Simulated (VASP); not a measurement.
# CuI (P1) in VASP: relaxation of the atoms with PBE

Aim: the relaxation of the atoms of CuI with PBE.

Everything below comes from runs of VASP 6.6.1. Logs are shortened: lines on timing, memory, paths and dates and some standing lists are left out, and cuts for length are marked.

### Step 1. The cell of the first run

The typed cell holds 4 atoms: a = 4.090 Å, b = 4.090 Å, c = 6.551 Å, α = 90.00°, β = 90.00°, γ = 90.00°.

### Step 2. Relaxation of the atoms, PBE (atoms moved at random)

INCAR

```
  GGA = PE
  ISMEAR = 0
  SIGMA = 0.03
  LWAVE = False
  LCHARG = False
  ISIF = 2
  NSW = 120
  PREC = Accurate
  LASPH = True
  LREAL = False
  ALGO = Normal
  EDIFF = 1E-7
  NELM = 120
  GGA_COMPAT = False
  IBRION = 2
  EDIFFG = -0.002
  NELMIN = 4
  ENCUT = 590
  EFERMI = MIDGAP
  KPAR = 4
```

KPOINTS

```
Automatic mesh
0
Gamma
  6 6 4
  0 0 0
```

POSCAR

```
CuI
1.0
    4.0901961900      0.0000000000      0.0000000000
    0.0000000000      4.0901961900      0.0000000000
    0.0000000000      0.0000000000      6.5514580400
I Cu
2 2
Direct
    0.0115280000      0.4993250000      0.7591220000
    0.4809290000     -0.0056990000      0.2552630000
    0.0125220000     -0.0012590000     -0.0153950000
    0.4998480000      0.5248380000     -0.0014880000
```

Potentials or basis: VASP PAW PBE potentials, release 64 (I, Cu).

Launch:

```bash
$ cat potpaw_PBE.64/I/POTCAR potpaw_PBE.64/Cu/POTCAR > POTCAR
$ mpirun -np 4 vasp_std > vasp.out
```

OUTCAR:

```text
GGA = PE
   ISMEAR = 0
   ISIF = 2
   NSW = 120
   PREC = Accurate
   LASPH = True
   LREAL = False
   EDIFF = 1E-7
   NELM = 120
   IBRION = 2
   EDIFFG = -0.002
   NELMIN = 4
   ENCUT = 590
   EFERMI = MIDGAP

 ion  position               nearest neighbor table
   1  0.012  0.499  0.759-   3 2.52   3 2.52   4 2.54   4 2.62
   2  0.481  0.994  0.255-   4 2.55   3 2.61   4 2.75   3 2.81
   3  0.013  0.999  0.985-   1 2.52   1 2.52   2 2.61   4 2.78   2 2.81
   4  0.500  0.525  0.999-   1 2.54   2 2.55   1 2.62   2 2.75   3 2.78

  LATTYP: Found a simple tetragonal cell.
 ALAT       =     4.0901961900
 C/A-ratio  =     1.6017466487

  Lattice vectors:

 A1 = (   4.0901961900,   0.0000000000,   0.0000000000)
 A2 = (   0.0000000000,   4.0901961900,   0.0000000000)
 A3 = (   0.0000000000,   0.0000000000,   6.5514580400)

Analysis of symmetry for initial positions (statically):
=====================================================================
 Subroutine PRICEL returns:
 Original cell was already a primitive cell.

 Routine SETGRP: Setting up the symmetry group for a
 simple tetragonal supercell.

 Subroutine GETGRP returns: Found  1 space group operations
 (whereof  1 operations were pure point group operations)
 out of a pool of 16 trial point group operations.

The static configuration has the point symmetry C_1 .

Analysis of symmetry for dynamics (positions and initial velocities):
=====================================================================
 Subroutine PRICEL returns:
 Original cell was already a primitive cell.

 Routine SETGRP: Setting up the symmetry group for a
 simple tetragonal supercell.

 Subroutine GETGRP returns: Found  1 space group operations
 (whereof  1 operations were pure point group operations)
 out of a pool of 16 trial point group operations.

The dynamic configuration has the point symmetry C_1 .

 Subroutine INISYM returns: Found  1 space group operations
 (whereof  1 operations are pure point group operations),
 and found     1 'primitive' translations

----------------------------------------------------------------------------------------

                                     Primitive cell

  volume of cell :     109.6040

  direct lattice vectors                    reciprocal lattice vectors
     4.090196190  0.000000000  0.000000000     0.244487050  0.000000000  0.000000000
     0.000000000  4.090196190  0.000000000     0.000000000  0.244487050  0.000000000
     0.000000000  0.000000000  6.551458040     0.000000000  0.000000000  0.152637778

  length of vectors
     4.090196190  4.090196190  6.551458040     0.244487050  0.244487050  0.152637778

  position of ions in fractional coordinates (direct lattice)
     0.011528000  0.499325000  0.759122000
     0.480929000  0.994301000  0.255263000
     0.012522000  0.998741000  0.984605000
     0.499848000  0.524838000  0.998512000

  ion indices of the primitive-cell ions
   primitive index   ion index
                 1           1
                 2           2
                 3           3
                 4           4

----------------------------------------------------------------------------------------

 KPOINTS: Automatic mesh

Automatic generation of k-mesh.
 Grid dimensions read from file:
 generate k-points for:    6    6    4

 Generating k-lattice:

  Cartesian coordinates                     Fractional coordinates (reciprocal lattice)
     0.040747842  0.000000000  0.000000000     0.166666667  0.000000000  0.000000000
     0.000000000  0.040747842  0.000000000     0.000000000  0.166666667  0.000000000
     0.000000000  0.000000000  0.038159445     0.000000000  0.000000000  0.250000000

  Length of vectors
     0.040747842  0.040747842  0.038159445

  Shift w.r.t. Gamma in fractional coordinates (k-lattice)
     0.000000000  0.000000000  0.000000000

 Subroutine IBZKPT returns following result:
 ===========================================

 Found     76 irreducible k-points:

 Following reciprocal coordinates:
            Coordinates               Weight
  0.000000  0.000000  0.000000      1.000000
  0.166667  0.000000  0.000000      2.000000
  0.000000  0.166667  0.000000      2.000000
  0.333333  0.000000  0.000000      2.000000
  0.000000  0.333333  0.000000      2.000000
  0.500000  0.000000  0.000000      1.000000
[... 16 lines left out ...]
  0.000000  0.166667  0.250000      2.000000
 -0.166667  0.000000  0.250000      2.000000
 [... further k-points ...]
   k-points           NKPTS =     76   k-points in BZ     NKDIM =     76   number of bands    NBANDS=     22
   number of dos      NEDOS =    301   number of ions     NIONS =      4
   total plane-waves  NPLWV =  55296
   dimension x,y,z NGX =    32 NGY =   32 NGZ =   54
   dimension x,y,z NGXF=    64 NGYF=   64 NGZF=  108
   ions per type =               2   2
   NGX,Y,Z   is equivalent  to a cutoff of  13.01, 13.01, 13.70 a.u.
   NGXF,Y,Z  is equivalent  to a cutoff of  26.01, 26.01, 27.41 a.u.
 SYSTEM =  unknown system
   PREC   = accura    normal or accurate (medium, high low for compatibility)
   ISTART =      0    job   : 0-new  1-cont  2-samecut
   ICHARG =      2    charge: 1-file 2-atom 10-const
   ISPIN  =      1    spin polarized calculation?
   LNONCOLLINEAR =      F non collinear calculations
   LSORBIT =      F    spin-orbit coupling
   LASPH  =      T    aspherical Exc in radial PAW
   ENCUT  =  590.0 eV  43.36 Ry    6.59 a.u.   8.10  8.10 12.98*2*pi/ulx,y,z
   NELM   =    120;   NELMIN=  4; NELMDL= -5     # of ELM steps
   EDIFF  = 0.1E-06   stopping-criterion for ELM
   LREAL  =      F    real-space projection
   EDIFFG = -.2E-02   stopping-criterion for IOM
   NSW    =    120    number of steps for IOM
   IBRION =      2    ionic relax: 0-MD 1-quasi-New 2-CG
   NFREE  =      1    steps in history (QN), initial steepest desc. (CG)
   ISIF   =      2    stress and relaxation
   ISYM   =      2    0-nonsym 1-usesym 2-fastsym
   POTIM  = 0.5000    time-step for ionic-motion
   TEBEG  =    0.0;   TEEND  =   0.0 temperature during run

   SCALEE = 1.0000    scale energy and forces
   PSTRESS=    0.0 pullay stress
   NELECT =      36.0000    total number of electrons
   NUPDOWN=      -1.0000    fix difference up-down
   EMIN   =  10.00;   EMAX   =-10.00  energy-range for DOS
   EFERMI =   0.00;   METHOD = MIDGAP
   ISMEAR =     0;   SIGMA  =   0.03  broadening in eV -4-tet -1-fermi 0-gaus
   EFERMI_NEDOS =   21; number of points for ismear=-14 and -15
   IALGO  =     38    algorithm
   IMIX   =      4    mixing-type and parameters
     AMIX     =   0.40;   BMIX     =  1.00
     AMIX_MAG =   1.60;   BMIX_MAG =  1.00
  volume/ion in A,a.u.               =      27.40       184.91
  Fermi-wavevector in a.u.,A,eV,Ry     =   1.129536  2.134514 17.359028  1.275853
  Thomas-Fermi vector in A             =   2.266230
   LORBIT       =      0    0 simple, 1 ext, 2 COOP (PROOUT), +10 PAW based schemes
   GGA     = PE    functional components
   LHFCALC =     F    Hartree Fock is set to
   AEXX    =    0.0000 exact exchange contribution
   IVDW    =     0    specifies the selected vdW correction
   LEPSILON=     F    determine dielectric tensor
   LRPA    =     F    only Hartree local field effects (RPA)

   CSHIFT  =0.1000    complex shift for real part using Kramers Kronig

   OMEGAMAX=  -1.0    maximum frequency
 conjugate gradient relaxation of ions
 non-spin polarized calculation
 Gauss-broadening in eV      SIGMA  =   0.03
  energy-cutoff  :      590.00
  volume of cell :      109.60
 maximum number of plane-waves:      3600
   NGX = 17   NGY = 17   NGZ = 25

--------------------------------------- Ionic step        1  -------------------------------------------

 number of electron      35.9999991 magnetization

 Free energy of the ion-electron system (eV)
  ---------------------------------------------------
  ext. energy  EPLUGINS =         0.00000000
  ---------------------------------------------------
  free energy    TOTEN  =       -10.95238993 eV

  energy without entropy =      -10.95238993  energy(sigma->0) =      -10.95238993

------------------------ aborting loop because EDIFF is reached ----------------------------------------

  FORCE on cell =-STRESS in cart. coord.  units (eV):
  Direction    XX          YY          ZZ          XY          YZ          ZX
  --------------------------------------------------------------------------------------
  -------------------------------------------------------------------------------------
  Total        1.8428750      2.6732195      2.8091997     -0.0324389      0.6413357      0.8607692
  in kB       26.9389219     39.0767978     41.0645389     -0.4741876      9.3749673     12.5826188
  external PRESSURE =      35.6934195 kB  Pullay stress =       0.0000000 kB
[... 95 lines left out ...]
  FREE ENERGIE OF THE ION-ELECTRON SYSTEM (eV)
  ---------------------------------------------------
  free  energy   TOTEN  =       -11.0743499875 eV

  energy  without entropy=      -11.0743499875  energy(sigma->0) =      -11.07434999

[... ionic steps 4 to 27 ...]

--------------------------------------- Ionic step       28  -------------------------------------------

 number of electron      36.0000010 magnetization

------------------------ aborting loop because EDIFF is reached ----------------------------------------

  FORCE on cell =-STRESS in cart. coord.  units (eV):
  Direction    XX          YY          ZZ          XY          YZ          ZX
  --------------------------------------------------------------------------------------
  -------------------------------------------------------------------------------------
  Total        0.6373860      0.6521470      0.6131775      0.0254508      0.0405085     -0.0124044
  in kB        9.3172309      9.5330060      8.9633545      0.3720369      0.5921486     -0.1813255
  external PRESSURE =       9.2711971 kB  Pullay stress =       0.0000000 kB
[... 61 lines left out ...]
  energy  without entropy=      -11.0852462624  energy(sigma->0) =      -11.08524626

--------------------------------------- Ionic step       30  -------------------------------------------

 number of electron      36.0000010 magnetization

 Free energy of the ion-electron system (eV)
  ---------------------------------------------------
  ext. energy  EPLUGINS =         0.00000000
  ---------------------------------------------------
  free energy    TOTEN  =       -11.08524778 eV

  energy without entropy =      -11.08524778  energy(sigma->0) =      -11.08524778

 E-fermi :   5.1864     XC(G=0):  -8.9926

 val. band max:        4.3950545390   @ k =   0.0000   0.0000   0.0000
 cond. band min:       5.9777396499   @ k =   0.0000   0.0000   0.0000
 fundamental gap:      1.5826851109
 Fermi energy:         5.1863970944

 k-point     1 :       0.0000    0.0000    0.0000
  band No.  band energies     occupation
      1      -9.4510      2.00000
      2      -8.7740      2.00000
      3      -1.3598      2.00000
      4       0.6833      2.00000
      5       0.9054      2.00000
      6       0.9260      2.00000
[... 574 lines left out ...]
      6       0.8797      2.00000
[... 14 lines left out ...]
     21       8.5588      0.00000
     22       9.6216      0.00000

 [... further k-points ...]

------------------------ aborting loop because EDIFF is reached ----------------------------------------

  FORCE on cell =-STRESS in cart. coord.  units (eV):
  Direction    XX          YY          ZZ          XY          YZ          ZX
  --------------------------------------------------------------------------------------
  -------------------------------------------------------------------------------------
  Total        0.6347357      0.6508802      0.6115766      0.0253074      0.0412210     -0.0135200
  in kB        9.2784886      9.5144873      8.9399525      0.3699400      0.6025631     -0.1976335
  external PRESSURE =       9.2443095 kB  Pullay stress =       0.0000000 kB
[... 19 lines left out ...]
  FREE ENERGIE OF THE ION-ELECTRON SYSTEM (eV)
  ---------------------------------------------------
  free  energy   TOTEN  =       -11.0852477836 eV

  energy  without entropy=      -11.0852477836  energy(sigma->0) =      -11.08524778

 reached required accuracy - stopping structural energy minimisation
```

It took 9.8 min on 4 MPI ranks of Intel Xeon Platinum 8488C (Sapphire Rapids), shared host; peak memory 0.37 GiB.

What came out:

| Quantity | Value |
| --- | --- |
| Free energy | -11.0852 eV |
| Energy gained by relaxing | 33.2 meV/atom |
| Ionic steps | 30 |
| Pressure after relaxing | 0.9 GPa |
| Band gap on the k mesh | 1.58 eV |

Step by step:
| step | energy change (eV) | largest force (eV/Å) | pressure (GPa) |
| --- | --- | --- | --- |
| 1 | 0.0000 | 1.1672 | 3.57 |
| 2 | -0.0787 | 0.6302 | 2.27 |
| 3 | -0.1220 | 0.1910 | 0.48 |
| 4 | -0.1222 | 0.1847 | 0.57 |
| 5 | -0.1258 | 0.1437 | 0.64 |
| 6 | -0.1310 | 0.0524 | 0.89 |
| 7 | -0.1312 | 0.0569 | 0.96 |
| 8 | -0.1320 | 0.0436 | 0.92 |
| 9 | -0.1326 | 0.0198 | 0.85 |
| 10 | -0.1327 | 0.0076 | 0.88 |
| 11 | -0.1327 | 0.0053 | 0.90 |
| 12 | -0.1327 | 0.0038 | 0.89 |
| 13 | -0.1328 | 0.0037 | 0.88 |
| 14 | -0.1328 | 0.0024 | 0.90 |
| 15 | -0.1328 | 0.0029 | 0.89 |
| 16 | -0.1328 | 0.0031 | 0.90 |
| 17 | -0.1328 | 0.0038 | 0.90 |
| 18 | -0.1328 | 0.0089 | 0.89 |
| 19 | -0.1328 | 0.0088 | 0.90 |
| 20 | -0.1328 | 0.0085 | 0.92 |
| 21 | -0.1328 | 0.0076 | 0.91 |
| 22 | -0.1328 | 0.0062 | 0.90 |
| 23 | -0.1328 | 0.0051 | 0.89 |
| 24 | -0.1328 | 0.0053 | 0.91 |
| 25 | -0.1328 | 0.0040 | 0.92 |
| 26 | -0.1329 | 0.0046 | 0.94 |
| 27 | -0.1329 | 0.0022 | 0.93 |
| 28 | -0.1329 | 0.0023 | 0.93 |
| 29 | -0.1329 | 0.0022 | 0.92 |
| 30 | -0.1329 | 0.0016 | 0.92 |

Final structure:
```
I Cu
1.0
     4.09020    0.00000    0.00000
     0.00000    4.09020    0.00000
     0.00000    0.00000    6.55146
I Cu
2 2
Cartesian
  0.0235 2.0196 4.8444
  2.0319 0.0606 1.6989
  4.0701 4.0484 6.5487
  2.0747 2.1222 6.5460
```

Levels at points of the mesh, in eV from the valence-band top:
```
           k point  band 16  band 17  band 18  band 19  band 20  band 21
(0.00, 0.00, 0.00)    -0.81    -0.01     0.00     1.58     3.12     3.42
(0.50, 0.00, 0.00)    -1.04    -0.47    -0.45     3.56     3.67     4.93
(0.00, 0.50, 0.00)    -1.00    -0.48    -0.43     3.48     3.74     4.89
(0.50, 0.50, 0.00)    -1.57    -1.04    -1.03     2.53     2.61     2.86
(0.00, 0.00, 0.50)    -1.12    -0.30    -0.29     3.24     3.30     3.55
(0.50, 0.00, 0.50)    -0.69    -0.45    -0.42     2.21     2.32     5.15
(0.00, 0.50, 0.50)    -0.65    -0.47    -0.38     2.14     2.39     5.16
(0.50, 0.50, 0.50)    -1.60    -0.96    -0.95     3.83     3.95     4.12
```

Caveat: the cell differs from its parent crystal (atoms moved at random); spin-orbit coupling is left out, which moves the levels of the heavy elements.
